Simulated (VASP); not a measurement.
# Zr12H (a cell with a defect) in VASP: notebook

Runs on Zr12H (a cell with a defect). Level: PBEsol. Tasks: single point.

Program: VASP 6.6.1. These are calculated values, not measurements. Logs are shortened: lines on timing, memory, paths and dates and some standing lists are left out, and cuts for length are marked.

### 1 The cell of the first run

The cell holds a defect, 13 atoms: a = 6.460 Å, b = 9.690 Å, c = 5.145 Å, α = 90.00°, β = 90.00°, γ = 120.00°.

### 2 Single point, PBEsol

File INCAR:

```
PREC = Accurate
ENCUT = 520
EDIFF = 1E-7
ISMEAR = 0
SIGMA = 0.05
LREAL = F
LASPH = T
NELM = 100
ALGO = Normal
ISIF = 2
LWAVE = F
LCHARG = F
GGA = PS
NBANDS = 84
```

File KPOINTS:

```
Automatic mesh
0
Gamma
  3 2 3
```

File POSCAR:

```
Zr12H
1.0
    6.4600000000      0.0000000000      0.0000000000
   -4.8450000000      8.3917860000      0.0000000000
    0.0000000000      0.0000000000      5.1453900000
Zr H
12 1
Direct
    0.0022538201      0.0019914712     -0.0048822344
    0.1614281107      0.2183293282      0.4931332708
   -0.0006244605      0.3305933922     -0.0038230338
    0.1813871717      0.5586993043      0.5090131166
    0.0053026103      0.6723357817     -0.0036265473
    0.1682436807      0.8906192317      0.4995094638
    0.4982213591     -0.0027199216      0.0005811027
    0.6599511305      0.2122720956      0.4989893866
    0.4930728772      0.3301840633     -0.0118408906
    0.6618498660      0.5568768079      0.4983820468
    0.5051324765      0.6708051182      0.0055097864
    0.6670994620      0.8864032043      0.5055610945
    0.8295392217      0.4443695299      0.1672590416
```

Potentials or basis: VASP PAW PBE potentials, release 64 (Zr_sv, H).

On the command line:

```sh
$ cat potpaw_PBE.64/Zr_sv/POTCAR potpaw_PBE.64/H/POTCAR > POTCAR
$ mpirun -np 1 vasp_std > vasp.out
```

OUTCAR:

```text
PREC = Accurate
   ENCUT = 520
   EDIFF = 1E-7
   ISMEAR = 0
   LREAL = F
   LASPH = T
   NELM = 100
   ISIF = 2
   GGA = PS

 ion  position               nearest neighbor table
   1  0.002  0.002  0.995-  12 3.14   2 3.14   2 3.16   6 3.16   9 3.18   3 3.19   6 3.19   5 3.20
                            11 3.21   7 3.23  12 3.23   7 3.23
   2  0.161  0.218  0.493-   1 3.14   9 3.15   3 3.16   1 3.16   3 3.18   9 3.19   6 3.20  12 3.21
                             8 3.21   4 3.24   8 3.25  10 3.26
   3  0.999  0.331  0.996-  13 2.10   4 3.15   2 3.16   2 3.18   8 3.19   9 3.19   1 3.19   8 3.21
                             7 3.23   4 3.26   9 3.27  11 3.28   5 3.29
   4  0.181  0.559  0.509-  10 3.11  11 3.13   3 3.15  12 3.16  11 3.16   5 3.17   2 3.24   6 3.26
                             3 3.26   5 3.27  10 3.35   8 3.36
   5  0.005  0.672  0.996-  13 2.11   6 3.15   7 3.17   4 3.17   6 3.17  10 3.20   1 3.20  10 3.22
                            11 3.22  11 3.24   4 3.27   3 3.29   9 3.31
   6  0.168  0.891  0.500-   5 3.15   8 3.15   1 3.16   7 3.16   7 3.17   5 3.17   1 3.19   2 3.20
                            12 3.22  12 3.24  10 3.25   4 3.26
   7  0.498  0.997  0.001-   8 3.14   8 3.15   6 3.16  12 3.16   5 3.17   6 3.17  11 3.19  12 3.20
                             1 3.23   1 3.23   3 3.23   9 3.24
   8  0.660  0.212  0.499-   7 3.14   6 3.15   7 3.15   9 3.17  12 3.18   3 3.19   3 3.21   2 3.21
                             2 3.25   9 3.26  10 3.33   4 3.36
   9  0.493  0.330  0.988-  13 2.10   2 3.15  10 3.16   8 3.17   1 3.18   3 3.19   2 3.19  10 3.24
                             7 3.24   8 3.26  11 3.26   3 3.27   5 3.31
  10  0.662  0.557  0.498-   4 3.11  11 3.13   9 3.16  12 3.18  11 3.19   5 3.20   5 3.22   9 3.24
                             6 3.25   2 3.26   8 3.33   4 3.35
  11  0.505  0.671  0.006-  10 3.13   4 3.13  12 3.14  12 3.15   4 3.16   7 3.19  10 3.19   1 3.21
                             5 3.22   5 3.24   9 3.26   3 3.28
  12  0.667  0.886  0.506-   1 3.14  11 3.14  11 3.15   4 3.16   7 3.16  10 3.18   8 3.18   7 3.20
                             2 3.21   6 3.22   1 3.23   6 3.24
  13  0.830  0.444  0.167-   9 2.10   3 2.10   5 2.11

  LATTYP: Found a simple monoclinic cell.
 ALAT       =     6.4600000000
 B/A-ratio  =     0.7965000000
 C/A-ratio  =     1.3228756308
 COS(beta)  =    -0.1889822400

  Lattice vectors:

 A1 = (   6.4600000000,   0.0000000000,   0.0000000000)
 A2 = (   0.0000000000,   0.0000000000,   5.1453900000)
 A3 = (  -1.6150000000,  -8.3917860000,   0.0000000000)

Analysis of symmetry for initial positions (statically):
=====================================================================
 Subroutine PRICEL returns:
 Original cell was already a primitive cell.

 Routine SETGRP: Setting up the symmetry group for a
 simple monoclinic supercell.

 Subroutine GETGRP returns: Found  1 space group operations
 (whereof  1 operations were pure point group operations)
 out of a pool of  4 trial point group operations.

The static configuration has the point symmetry C_1 .

Analysis of symmetry for dynamics (positions and initial velocities):
=====================================================================
 Subroutine PRICEL returns:
 Original cell was already a primitive cell.

 Routine SETGRP: Setting up the symmetry group for a
 simple monoclinic supercell.

 Subroutine GETGRP returns: Found  1 space group operations
 (whereof  1 operations were pure point group operations)
 out of a pool of  4 trial point group operations.

The dynamic configuration has the point symmetry C_1 .

 Subroutine INISYM returns: Found  1 space group operations
 (whereof  1 operations are pure point group operations),
 and found     1 'primitive' translations

----------------------------------------------------------------------------------------

                                     Primitive cell

  volume of cell :     278.9364

  direct lattice vectors                    reciprocal lattice vectors
     6.460000000  0.000000000  0.000000000     0.154798762  0.089373108  0.000000000
    -4.845000000  8.391786000  0.000000000     0.000000000  0.119164145  0.000000000
[... 71 lines left out ...]
|                                                                             |
|     Results are often still useful ...                                      |
|                                                                             |
 -----------------------------------------------------------------------------

 Subroutine IBZKPT returns following result:
 ===========================================

 Found     10 irreducible k-points:

 Following reciprocal coordinates:
            Coordinates               Weight
  0.000000  0.000000  0.000000      1.000000
  0.333333  0.000000  0.000000      2.000000
  0.000000  0.500000  0.000000      1.000000
  0.333333  0.500000  0.000000      2.000000
  0.000000  0.000000  0.333333      2.000000
  0.333333  0.000000  0.333333      2.000000
 -0.333333  0.000000  0.333333      2.000000
  0.000000  0.500000  0.333333      2.000000
  0.333333  0.500000  0.333333      2.000000
 -0.333333  0.500000  0.333333      2.000000
   k-points           NKPTS =     10   k-points in BZ     NKDIM =     10   number of bands    NBANDS=     84
   number of dos      NEDOS =    301   number of ions     NIONS =     13
   total plane-waves  NPLWV = 138240
   dimension x,y,z NGX =    48 NGY =   72 NGZ =   40
   dimension x,y,z NGXF=    96 NGYF=  144 NGZF=   80
   ions per type =              12   1
   NGX,Y,Z   is equivalent  to a cutoff of  12.35, 12.35, 12.92 a.u.
   NGXF,Y,Z  is equivalent  to a cutoff of  24.71, 24.71, 25.85 a.u.
 SYSTEM =  unknown system
   PREC   = accura    normal or accurate (medium, high low for compatibility)
   ISTART =      0    job   : 0-new  1-cont  2-samecut
   ICHARG =      2    charge: 1-file 2-atom 10-const
   ISPIN  =      1    spin polarized calculation?
   LNONCOLLINEAR =      F non collinear calculations
   LSORBIT =      F    spin-orbit coupling
   LASPH  =      T    aspherical Exc in radial PAW
   ENCUT  =  520.0 eV  38.22 Ry    6.18 a.u.  12.01 18.02  9.57*2*pi/ulx,y,z
   NELM   =    100;   NELMIN=  2; NELMDL= -5     # of ELM steps
   EDIFF  = 0.1E-06   stopping-criterion for ELM
   LREAL  =      F    real-space projection
   EDIFFG = 0.1E-05   stopping-criterion for IOM
   NSW    =      0    number of steps for IOM
   IBRION =     -1    ionic relax: 0-MD 1-quasi-New 2-CG
   NFREE  =      0    steps in history (QN), initial steepest desc. (CG)
   ISIF   =      2    stress and relaxation
   ISYM   =      2    0-nonsym 1-usesym 2-fastsym
   POTIM  = 0.5000    time-step for ionic-motion
   TEBEG  =    0.0;   TEEND  =   0.0 temperature during run
   PSTRESS=    0.0 pullay stress
   NELECT =     145.0000    total number of electrons
   NUPDOWN=      -1.0000    fix difference up-down
   EMIN   =  10.00;   EMAX   =-10.00  energy-range for DOS
   EFERMI =   0.00;   METHOD = LEGACY
   ISMEAR =     0;   SIGMA  =   0.05  broadening in eV -4-tet -1-fermi 0-gaus
   EFERMI_NEDOS =   21; number of points for ismear=-14 and -15
   IALGO  =     38    algorithm
   IMIX   =      4    mixing-type and parameters
     AMIX     =   0.40;   BMIX     =  1.00
     AMIX_MAG =   1.60;   BMIX_MAG =  1.00
  volume/ion in A,a.u.               =      21.46       144.80
  Fermi-wavevector in a.u.,A,eV,Ry     =   1.316323  2.487490 23.574895  1.732706
  Thomas-Fermi vector in A             =   2.446443
   LORBIT       =      0    0 simple, 1 ext, 2 COOP (PROOUT), +10 PAW based schemes
   GGA     = PS    functional components
   LHFCALC =     F    Hartree Fock is set to
   AEXX    =    0.0000 exact exchange contribution
   IVDW    =     0    specifies the selected vdW correction
   LEPSILON=     F    determine dielectric tensor
   LRPA    =     F    only Hartree local field effects (RPA)
 non-spin polarized calculation
 Gauss-broadening in eV      SIGMA  =   0.05
  energy-cutoff  :      520.00
  volume of cell :      278.94
 maximum number of plane-waves:      7545
   NGX = 25   NGY = 37   NGZ = 19

 number of electron     145.0000000 magnetization

 Free energy of the ion-electron system (eV)
  ---------------------------------------------------
  ext. energy  EPLUGINS =         0.00000000
  ---------------------------------------------------
  free energy    TOTEN  =      -112.29332740 eV

  energy without entropy =     -112.26186646  energy(sigma->0) =     -112.27759693

 E-fermi :   8.9139     XC(G=0): -11.2530

 val. band max:        8.9123522077   @ k =   0.0000   0.5000   0.0000
 cond. band min:       8.9305734219   @ k =  -0.3333   0.0000   0.3333
 fundamental gap:      0.0182212143
 Fermi energy:         8.9138505773

 k-point     1 :       0.0000    0.0000    0.0000
  band No.  band energies     occupation
      1     -39.7993      2.00000
      2     -39.7285      2.00000
      3     -39.7002      2.00000
      4     -39.6763      2.00000
      5     -39.6555      2.00000
      6     -39.6460      2.00000
[... 859 lines left out ...]
     83       9.5918      0.00000
     84       9.9100      0.00000

------------------------ aborting loop because EDIFF is reached ----------------------------------------

  FORCE on cell =-STRESS in cart. coord.  units (eV):
  Direction    XX          YY          ZZ          XY          YZ          ZX
  --------------------------------------------------------------------------------------
  -------------------------------------------------------------------------------------
  Total       -3.9183673     -3.3763681     -3.7803971      0.4784393      0.3993508      0.2138458
  in kB      -22.5066317    -19.3934534    -21.7141478      2.7480981      2.2938233      1.2283045
  external PRESSURE =     -21.2047443 kB  Pullay stress =       0.0000000 kB

 VOLUME and BASIS-vectors are now :
 -----------------------------------------------------------------------------
  energy-cutoff  :      520.00
  volume of cell :      278.94
      direct lattice vectors                 reciprocal lattice vectors
     6.460000000  0.000000000  0.000000000     0.154798762  0.089373108  0.000000000
    -4.845000000  8.391786000  0.000000000     0.000000000  0.119164145  0.000000000
     0.000000000  0.000000000  5.145390000     0.000000000  0.000000000  0.194348728

 POSITION                                       TOTAL-FORCE (eV/Angst)
 -----------------------------------------------------------------------------------
      0.00491      0.01671      5.12027         0.005630      0.018243     -0.059964
     -0.01498      1.83217      2.53736        -0.002040      0.014582     -0.082038
      4.85424      2.77427      5.12572        -0.020079      0.000736     -0.038756
     -1.53514      4.68849      2.61907         0.008050     -0.010477     -0.007829
     -3.22321      5.64210      5.12673        -0.013895     -0.016088     -0.043949
     -3.22820      7.47389      2.57017         0.022984     -0.008361     -0.049355
     -1.61331      8.36896      0.00299        -0.004180     -0.004379     -0.030395
      3.23483      1.78134      2.56749        -0.005686      0.012522     -0.046745
      1.58551      2.77083      5.08446        -0.010014      0.021065     -0.076120
      1.57748      4.67319      2.56437         0.052745     -0.016676     -0.076103
      0.01311      5.62925      0.02835         0.017293     -0.008941     -0.018812
      0.01484      7.43851      2.60131        -0.000324     -0.014774     -0.000984
      3.20585      3.72905      0.86061        -0.050485      0.012550      0.531049
 -----------------------------------------------------------------------------------
    total drift:                               -0.000042      0.000041      0.000057

  FREE ENERGIE OF THE ION-ELECTRON SYSTEM (eV)
  ---------------------------------------------------
  free  energy   TOTEN  =      -112.2933273974 eV

  energy  without entropy=     -112.2618664577  energy(sigma->0) =     -112.27759693
```

Run time: 4.7 min. Hardware: 1 thread of AMD EPYC 9R14 (Zen 4), shared host; peak memory 0.39 GiB.

What came out:

```yaml
Free_energy: -112.2933 eV
Pressure: -2.1 GPa
Largest_force: 0.534 eV/Å
Band_gap_on_the_k_mesh: zero (an odd number of electrons rules out a gap without spin polarisation)
```

Forces in eV/Å, atoms in the order of the input:
```
Zr   0.006  0.018 -0.060
Zr  -0.002  0.015 -0.082
Zr  -0.020  0.001 -0.039
Zr   0.008 -0.010 -0.008
Zr  -0.014 -0.016 -0.044
Zr   0.023 -0.008 -0.049
Zr  -0.004 -0.004 -0.030
Zr  -0.006  0.013 -0.047
Zr  -0.010  0.021 -0.076
Zr   0.053 -0.017 -0.076
Zr   0.017 -0.009 -0.019
Zr   0.000 -0.015 -0.001
H   -0.050  0.013  0.531
```

Stress tensor (GPa, compression positive):
```
-2.25  0.27  0.12
 0.27 -1.94  0.23
 0.12  0.23 -2.17
```

Caveat: the k points lie up to 0.41 Å⁻¹ apart, too coarse for converged energies and pressures of a metal; the PAW data sets were made with another functional, which shifts forces and pressure a little.

### 3 Single point, PBEsol

File INCAR:

```
SYSTEM = Zr12H
PREC = Accurate ; ENCUT = 520
EDIFF = 1E-7 ; ISMEAR = 0
SIGMA = 0.05 ; LREAL = .False.
LASPH = .True. ; NELM = 60
ALGO = Normal ; ISIF = 2
LWAVE = .False. ; LCHARG = .True.
GGA = PS ; LELF = .True.
LVHAR = .True. ; NBANDS = 84
```

File KPOINTS:

```
regular mesh
0
Gamma
  3 2 3
  0 0 0
```

File POSCAR:

```
Zr12H
1.0
    6.4600000000      0.0000000000      0.0000000000
   -4.8450000000      8.3917860000      0.0000000000
    0.0000000000      0.0000000000      5.1453900000
Zr H
12 1
Direct
    0.0001905763      0.0002382091     -0.0050007871
    0.1610550029      0.2171364951      0.4928738152
    0.0014516440      0.3299765985     -0.0074303406
    0.1822428351      0.5595706325      0.5048276224
    0.0072804463      0.6736804299     -0.0057807086
    0.1669458117      0.8913907004      0.4972468559
    0.4989502226     -0.0018626547     -0.0008798167
    0.6590379338      0.2103783390      0.4994964424
    0.4938999824      0.3294501314     -0.0099638706
    0.6578013002      0.5585063775      0.5016832543
    0.5041172089      0.6714881671      0.0029875286
    0.6671033357      0.8872574920      0.5013462536
    0.8340285248      0.4456927286      0.0817374388
```

Potentials or basis: VASP PAW PBE potentials, release 64 (Zr_sv, H).

On the command line:

```sh
$ cat potpaw_PBE.64/Zr_sv/POTCAR potpaw_PBE.64/H/POTCAR > POTCAR
$ mpirun -np 1 vasp_std > vasp.out
```

Wall time 5.2 min (1 thread of AMD EPYC 9R14 (Zen 4), shared host); peak memory 0.39 GiB.

Results (log left out):

```
Free energy            : -112.0798 eV
Pressure               : -1.3 GPa
Largest force          : 0.369 eV/Å
Band gap on the k mesh : zero (an odd number of electrons rules out a gap without spin polarisation)
```

Forces in eV/Å, atoms in the order of the input:
```
Zr   0.003  0.002 -0.051
Zr   0.001  0.002 -0.069
Zr  -0.004 -0.006 -0.070
Zr   0.015 -0.010  0.011
Zr  -0.003  0.000 -0.068
Zr   0.002 -0.008 -0.045
Zr  -0.008  0.009 -0.009
Zr   0.004 -0.011 -0.002
Zr  -0.006  0.003 -0.078
Zr   0.003 -0.001  0.006
Zr   0.005  0.001  0.002
Zr  -0.001 -0.001  0.004
H   -0.011  0.020  0.368
```

Stress tensor (GPa, compression positive):
```
-1.60  0.06  0.03
 0.06 -1.15  0.14
 0.03  0.14 -1.23
```

Levels at points of the mesh, in eV from the Fermi level:
```
           k point  band 70  band 71  band 72  band 73  band 74  band 75
(0.00, 0.00, 0.00)    -0.27     0.08     0.34     0.38     0.54     0.74
(0.00, 0.50, 0.00)    -0.08    -0.01     0.01     0.09     0.36     0.50
```

Caveat: the k points lie up to 0.41 Å⁻¹ apart, too coarse for converged energies and pressures of a metal; the PAW data sets were made with another functional, which shifts forces and pressure a little.

[end of part 1 of 2]
